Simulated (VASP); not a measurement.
# AlN in VASP: a series of runs

Runs on AlN. Level: LDA. Tasks: single point.

Program: VASP 6.6.1. These are calculated values, not measurements. Logs are shortened: lines on timing, memory, paths and dates and some standing lists are left out, and cuts for length are marked.

### Step 1. The cell of the first run

It takes space group F-43m (No. 216, cubic). Conventional cell: a = 4.342 Å, b = 4.342 Å, c = 4.342 Å, α = 90.00°, β = 90.00°, γ = 90.00°. Within 2.5 Å of Al (site symmetry -43m) lie 4 N at 1.88 Å. Within 2.5 Å of N (site symmetry -43m) lie 4 Al at 1.88 Å.

### Step 2. Single point, LDA

File INCAR:

```
  PREC = Accurate
  ENCUT = 600
  EDIFF = 1E-6
  ISMEAR = 0
  SIGMA = 0.01
  LREAL = False
  LASPH = True
  NELM = 120
  ALGO = Normal
  ISIF = 2
  LWAVE = False
  LCHARG = False
  GGA = CA
  NBANDS = 11
  GGA_COMPAT = False
```

File KPOINTS:

```
Automatic mesh
0
Gamma
  8 8 8
```

File POSCAR:

```
AlN
1.0
    0.0000000000      2.1711430940      2.1711430940
    2.1711430940      0.0000000000      2.1711430940
    2.1711430940      2.1711430940      0.0000000000
Al N
1 1
Direct
    0.0000000000      0.0000000000      0.0000000000
    0.2500000000      0.2500000000      0.2500000000
```

Potentials or basis: VASP PAW LDA potentials, release 64 (Al, N).

Run with:

```bash
cat potpaw_LDA.64/Al/POTCAR potpaw_LDA.64/N/POTCAR > POTCAR
mpirun -np 1 vasp_std > vasp.out
```

OUTCAR:

```text
PREC = Accurate
   ENCUT = 600
   EDIFF = 1E-6
   ISMEAR = 0
   LREAL = False
   LASPH = True
   NELM = 120
   ISIF = 2
   GGA = CA

 ion  position               nearest neighbor table
   1  0.000  0.000  0.000-   2 1.88   2 1.88   2 1.88   2 1.88
   2  0.250  0.250  0.250-   1 1.88   1 1.88   1 1.88   1 1.88

  LATTYP: Found a face centered cubic cell.
 ALAT       =     4.3422861880

  Lattice vectors:

 A1 = (   0.0000000000,   2.1711430940,   2.1711430940)
 A2 = (   2.1711430940,   0.0000000000,   2.1711430940)
 A3 = (   2.1711430940,   2.1711430940,   0.0000000000)

Analysis of symmetry for initial positions (statically):
=====================================================================
 Subroutine PRICEL returns:
 Original cell was already a primitive cell.

 Routine SETGRP: Setting up the symmetry group for a
 face centered cubic supercell.

 Subroutine GETGRP returns: Found 24 space group operations
 (whereof 24 operations were pure point group operations)
 out of a pool of 48 trial point group operations.

The static configuration has the point symmetry T_d .

Analysis of symmetry for dynamics (positions and initial velocities):
=====================================================================
 Subroutine PRICEL returns:
 Original cell was already a primitive cell.

 Routine SETGRP: Setting up the symmetry group for a
 face centered cubic supercell.

 Subroutine GETGRP returns: Found 24 space group operations
 (whereof 24 operations were pure point group operations)
 out of a pool of 48 trial point group operations.

The dynamic configuration has the point symmetry T_d .

 Subroutine INISYM returns: Found 24 space group operations
 (whereof 24 operations are pure point group operations),
 and found     1 'primitive' translations

----------------------------------------------------------------------------------------

                                     Primitive cell

  volume of cell :      20.4689

  direct lattice vectors                    reciprocal lattice vectors
     0.000000000  2.171143094  2.171143094    -0.230293435  0.230293435  0.230293435
     2.171143094  0.000000000  2.171143094     0.230293435 -0.230293435  0.230293435
     2.171143094  2.171143094  0.000000000     0.230293435  0.230293435 -0.230293435

  length of vectors
     3.070460009  3.070460009  3.070460009     0.398879929  0.398879929  0.398879929

  position of ions in fractional coordinates (direct lattice)
     0.000000000  0.000000000  0.000000000
     0.250000000  0.250000000  0.250000000

  ion indices of the primitive-cell ions
   primitive index   ion index
                 1           1
                 2           2

----------------------------------------------------------------------------------------

 KPOINTS: Automatic mesh

Automatic generation of k-mesh.
 Grid dimensions read from file:
 generate k-points for:    8    8    8

 Generating k-lattice:

  Cartesian coordinates                     Fractional coordinates (reciprocal lattice)
    -0.028786679  0.028786679  0.028786679     0.125000000  0.000000000  0.000000000
     0.028786679 -0.028786679  0.028786679     0.000000000  0.125000000  0.000000000
     0.028786679  0.028786679 -0.028786679     0.000000000  0.000000000  0.125000000

  Length of vectors
     0.049859991  0.049859991  0.049859991

  Shift w.r.t. Gamma in fractional coordinates (k-lattice)
     0.000000000  0.000000000  0.000000000

 Subroutine IBZKPT returns following result:
 ===========================================

 Found     29 irreducible k-points:

 Following reciprocal coordinates:
            Coordinates               Weight
  0.000000  0.000000  0.000000      1.000000
  0.125000  0.000000  0.000000      8.000000
  0.250000  0.000000  0.000000      8.000000
  0.375000  0.000000  0.000000      8.000000
  0.500000  0.000000  0.000000      4.000000
  0.125000  0.125000  0.000000      6.000000
[... 16 lines left out ...]
  0.500000  0.250000  0.125000     48.000000
 -0.375000  0.250000  0.125000     24.000000
 [... further k-points ...]
   k-points           NKPTS =     29   k-points in BZ     NKDIM =     29   number of bands    NBANDS=     11
   number of dos      NEDOS =    301   number of ions     NIONS =      2
   total plane-waves  NPLWV =  21952
   dimension x,y,z NGX =    28 NGY =   28 NGZ =   28
   dimension x,y,z NGXF=    56 NGYF=   56 NGZF=   56
   ions per type =               1   1
   NGX,Y,Z   is equivalent  to a cutoff of  15.16, 15.16, 15.16 a.u.
   NGXF,Y,Z  is equivalent  to a cutoff of  30.32, 30.32, 30.32 a.u.
 SYSTEM =  unknown system
   PREC   = accura    normal or accurate (medium, high low for compatibility)
   ISTART =      0    job   : 0-new  1-cont  2-samecut
   ICHARG =      2    charge: 1-file 2-atom 10-const
   ISPIN  =      1    spin polarized calculation?
   LNONCOLLINEAR =      F non collinear calculations
   LSORBIT =      F    spin-orbit coupling
   LASPH  =      T    aspherical Exc in radial PAW
   ENCUT  =  600.0 eV  44.10 Ry    6.64 a.u.   6.13  6.13  6.13*2*pi/ulx,y,z
   NELM   =    120;   NELMIN=  2; NELMDL= -5     # of ELM steps
   EDIFF  = 0.1E-05   stopping-criterion for ELM
   LREAL  =      F    real-space projection
   EDIFFG = 0.1E-04   stopping-criterion for IOM
   NSW    =      0    number of steps for IOM
   IBRION =     -1    ionic relax: 0-MD 1-quasi-New 2-CG
   NFREE  =      0    steps in history (QN), initial steepest desc. (CG)
   ISIF   =      2    stress and relaxation
   ISYM   =      2    0-nonsym 1-usesym 2-fastsym
   POTIM  = 0.5000    time-step for ionic-motion
   TEBEG  =    0.0;   TEEND  =   0.0 temperature during run
   PSTRESS=    0.0 pullay stress
   NELECT =       8.0000    total number of electrons
   NUPDOWN=      -1.0000    fix difference up-down
   EMIN   =  10.00;   EMAX   =-10.00  energy-range for DOS
   EFERMI =   0.00;   METHOD = LEGACY
   ISMEAR =     0;   SIGMA  =   0.01  broadening in eV -4-tet -1-fermi 0-gaus
   EFERMI_NEDOS =   21; number of points for ismear=-14 and -15
   IALGO  =     38    algorithm
   IMIX   =      4    mixing-type and parameters
     AMIX     =   0.40;   BMIX     =  1.00
     AMIX_MAG =   1.60;   BMIX_MAG =  1.00
  volume/ion in A,a.u.               =      10.23        69.07
  Fermi-wavevector in a.u.,A,eV,Ry     =   1.196942  2.261892 19.492655  1.432670
  Thomas-Fermi vector in A             =   2.332869
   LORBIT       =      0    0 simple, 1 ext, 2 COOP (PROOUT), +10 PAW based schemes
   GGA     = CA    functional components
   LHFCALC =     F    Hartree Fock is set to
   AEXX    =    0.0000 exact exchange contribution
   IVDW    =     0    specifies the selected vdW correction
   LEPSILON=     F    determine dielectric tensor
   LRPA    =     F    only Hartree local field effects (RPA)
 non-spin polarized calculation
 Gauss-broadening in eV      SIGMA  =   0.01
  energy-cutoff  :      600.00
  volume of cell :       20.47
 maximum number of plane-waves:       701
 NGX is ok and might be reduce to    28

 number of electron       8.0000000 magnetization

 Free energy of the ion-electron system (eV)
  ---------------------------------------------------
  ext. energy  EPLUGINS =         0.00000000
  ---------------------------------------------------
  free energy    TOTEN  =       -16.37590935 eV

  energy without entropy =      -16.37590935  energy(sigma->0) =      -16.37590935

 E-fermi :   6.0214     XC(G=0): -11.3436

 val. band max:        5.8767488129   @ k =   0.0000   0.0000   0.0000
 cond. band min:       9.1074384056   @ k =   0.5000   0.5000   0.0000
 fundamental gap:      3.2306895928
 Fermi energy:         6.0214245871

 k-point     1 :       0.0000    0.0000    0.0000
  band No.  band energies     occupation
      1      -9.0508      2.00000
      2       5.8767      2.00000
      3       5.8767      2.00000
      4       5.8767      2.00000
      5      10.2701      0.00000
      6      18.3847      0.00000
      7      18.3847      0.00000
      8      18.3847      0.00000
      9      23.5408      0.00000
     10      23.5408      0.00000
     11      24.9598      0.00000

 k-point     2 :       0.1250    0.0000    0.0000
  band No.  band energies     occupation
      1      -8.8138      2.00000
      2       4.7006      2.00000
      3       5.7969      2.00000
      4       5.7969      2.00000
      5      11.1820      0.00000
      6      17.8216      0.00000
      7      18.5586      0.00000
      8      18.5586      0.00000
      9      21.9894      0.00000
     10      21.9894      0.00000
     11      23.8993      0.00000

 k-point     3 :       0.2500    0.0000    0.0000
  band No.  band energies     occupation
      1      -8.1599      2.00000
      2       2.5865      2.00000
      3       5.6171      2.00000
      4       5.6171      2.00000
      5      12.4545      0.00000
      6      16.8307      0.00000
      7      18.1447      0.00000
      8      18.1447      0.00000
      9      22.1170      0.00000
     10      22.1170      0.00000
     11      23.1104      0.00000

 k-point     4 :       0.3750    0.0000    0.0000
  band No.  band energies     occupation
      1      -7.3215      2.00000
      2       0.7058      2.00000
      3       5.4534      2.00000
      4       5.4534      2.00000
      5      13.1283      0.00000
      6      16.0657      0.00000
      7      17.2918      0.00000
      8      17.2918      0.00000
      9      23.4065      0.00000
     10      24.1544      0.00000
     11      24.1544      0.00000

 k-point     5 :       0.5000    0.0000    0.0000
  band No.  band energies     occupation
      1      -6.8766      2.00000
      2      -0.1080      2.00000
      3       5.3896      2.00000
      4       5.3896      2.00000
      5      13.3064      0.00000
      6      15.7629      0.00000
      7      16.9499      0.00000
      8      16.9499      0.00000
      9      23.8511      0.00000
     10      25.9226      0.00000
     11      25.9226      0.00000
[... 211 lines left out ...]
 k-point    21 :       0.5000    0.5000    0.0000
  band No.  band energies     occupation
      1      -6.1991      2.00000
      2       0.8669      2.00000
      3       4.0649      2.00000
      4       4.0649      2.00000
      5       9.1074      0.00000
      6      14.3930      0.00000
      7      19.8674      0.00000
      8      21.5835      0.00000
      9      21.5835      0.00000
     10      29.7056      0.00000
     11      29.7918      0.00000

 k-point    22 :       0.3750    0.2500    0.1250
  band No.  band energies     occupation
      1      -7.6312      2.00000
      2       2.2834      2.00000
      3       4.3628      2.00000
      4       5.2634      2.00000
      5      12.7227      0.00000
      6      16.4109      0.00000
      7      16.6844      0.00000
      8      19.1175      0.00000
      9      20.4906      0.00000
     10      24.9677      0.00000
     11      27.5471      0.00000

 k-point    23 :       0.5000    0.2500    0.1250
  band No.  band energies     occupation
      1      -6.9039      2.00000
      2       1.1741      2.00000
      3       3.7615      2.00000
      4       4.9257      2.00000
      5      12.8948      0.00000
      6      15.5306      0.00000
      7      17.4064      0.00000
      8      18.7233      0.00000
      9      21.8840      0.00000
     10      25.4960      0.00000
     11      27.6925      0.00000

 k-point    24 :      -0.3750    0.2500    0.1250
  band No.  band energies     occupation
      1      -6.5364      2.00000
      2       0.6200      2.00000
      3       3.6083      2.00000
      4       4.7333      2.00000
      5      12.9274      0.00000
      6      15.1558      0.00000
      7      18.0405      0.00000
      8      18.5331      0.00000
      9      23.0321      0.00000
     10      24.6262      0.00000
     11      27.9421      0.00000

 [... further k-points ...]

------------------------ aborting loop because EDIFF is reached ----------------------------------------

  FORCE on cell =-STRESS in cart. coord.  units (eV):
  Direction    XX          YY          ZZ          XY          YZ          ZX
  --------------------------------------------------------------------------------------
  -------------------------------------------------------------------------------------
  Total        0.0692751      0.0692751      0.0692751      0.0000000     -0.0000000      0.0000000
  in kB        5.4224092      5.4224092      5.4224092      0.0000000     -0.0000000      0.0000000
  external PRESSURE =       5.4224092 kB  Pullay stress =       0.0000000 kB

 VOLUME and BASIS-vectors are now :
 -----------------------------------------------------------------------------
  energy-cutoff  :      600.00
  volume of cell :       20.47
      direct lattice vectors                 reciprocal lattice vectors
     0.000000000  2.171143094  2.171143094    -0.230293435  0.230293435  0.230293435
     2.171143094  0.000000000  2.171143094     0.230293435 -0.230293435  0.230293435
     2.171143094  2.171143094  0.000000000     0.230293435  0.230293435 -0.230293435

 POSITION                                       TOTAL-FORCE (eV/Angst)
 -----------------------------------------------------------------------------------
      0.00000      0.00000      0.00000        -0.000000     -0.000000     -0.000000
      1.08557      1.08557      1.08557         0.000000      0.000000      0.000000
 -----------------------------------------------------------------------------------
    total drift:                               -0.000000     -0.000000     -0.000000

  FREE ENERGIE OF THE ION-ELECTRON SYSTEM (eV)
  ---------------------------------------------------
  free  energy   TOTEN  =       -16.3759093517 eV

  energy  without entropy=      -16.3759093517  energy(sigma->0) =      -16.37590935
```

It took 9.6 s on 1 thread of Intel Xeon 8481C, shared host; peak memory 0.13 GiB.

What came out:

| Property | Result |
| --- | --- |
| Free energy | -16.3759 eV |
| Pressure | 0.5 GPa |
| Band gap on the k mesh | 3.23 eV (least direct gap 4.39 eV) |

Levels at points of the mesh, in eV from the valence-band top:
```csv
k point,band 1,band 2,band 3,band 4,band 5,band 6,band 7,band 8
"(0.00, 0.00, 0.00)",-14.93,0.00,0.00,0.00,4.39,12.51,12.51,12.51
"(0.50, 0.00, 0.00)",-12.75,-5.98,-0.49,-0.49,7.43,9.89,11.07,11.07
"(0.50, 0.50, 0.00)",-12.08,-5.01,-1.81,-1.81,3.23,8.52,13.99,15.71
```

A k mesh can miss the band edges.

### Step 3. Single point, LDA (atom 1 moved by [-0.01, -0.01, -0.01] A)

File INCAR:

```
PREC     = Accurate       # precision mode
ENCUT    = 600            # plane-wave cutoff, eV
EDIFF    = 1E-6           # SCF threshold, eV
ISMEAR   = 0              # smearing method
SIGMA    = 0.01           # smearing width, eV
LREAL    = False          # projectors in reciprocal space
LASPH    = True           # aspherical terms in the spheres
NELM     = 120            # most SCF steps
ALGO     = Normal         # electronic algorithm
ISIF     = 2              # what is computed and relaxed
LWAVE    = False          # write WAVECAR
LCHARG   = True           # write CHGCAR
LELF     = True           # ELF
LVHAR    = True         
NBANDS   = 11             # bands
GGA_COMPAT= False
```

KPOINTS is that of step 2.

Edit POSCAR of step 2 so:

```diff
@@ -8,3 +8,3 @@
 Direct
-    0.0000000000      0.0000000000      0.0000000000
+   -0.0023029343     -0.0023029343     -0.0023029343
     0.2500000000      0.2500000000      0.2500000000
```

Potentials or basis: VASP PAW LDA potentials, release 64 (Al, N).

Run with:

```bash
cat potpaw_LDA.64/Al/POTCAR potpaw_LDA.64/N/POTCAR > POTCAR
mpirun -np 1 vasp_std > vasp.out
```

It took 18 s on 1 thread of Intel Xeon 8481C, shared host; peak memory 0.14 GiB.

Results (log left out):

```yaml
Free_energy: -16.3737 eV
Pressure: 0.6 GPa
Largest_force: 0.253 eV/Å
Band_gap_on_the_k_mesh: 3.18 eV (least direct gap 4.34 eV)
```

Forces in eV/Å, atoms in the order of the input:
```
Al   0.146  0.146  0.146
N   -0.146 -0.146 -0.146
```

Stress tensor (GPa, compression positive):
```
 0.58 -0.73 -0.73
-0.73  0.58 -0.73
-0.73 -0.73  0.58
```

Levels at points of the mesh, in eV from the valence-band top:
| k point | band 2 | band 3 | band 4 | band 5 | band 6 | band 7 |
| --- | --- | --- | --- | --- | --- | --- |
| (0.00, 0.00, 0.00) | -0.08 | -0.08 | 0.00 | 4.34 | 12.45 | 12.46 |
| (0.50, 0.00, 0.00) | -6.05 | -0.56 | -0.50 | 7.37 | 9.83 | 11.00 |
| (0.50, 0.50, 0.50) | -6.02 | -0.57 | -0.57 | 7.39 | 9.85 | 11.01 |
| (0.50, 0.50, 0.00) | -5.06 | -1.88 | -1.85 | 3.18 | 8.46 | 13.94 |

Caveat: the cell differs from its parent crystal (atom 1 moved by [-0.01, -0.01, -0.01] A). A k mesh can miss the band edges.
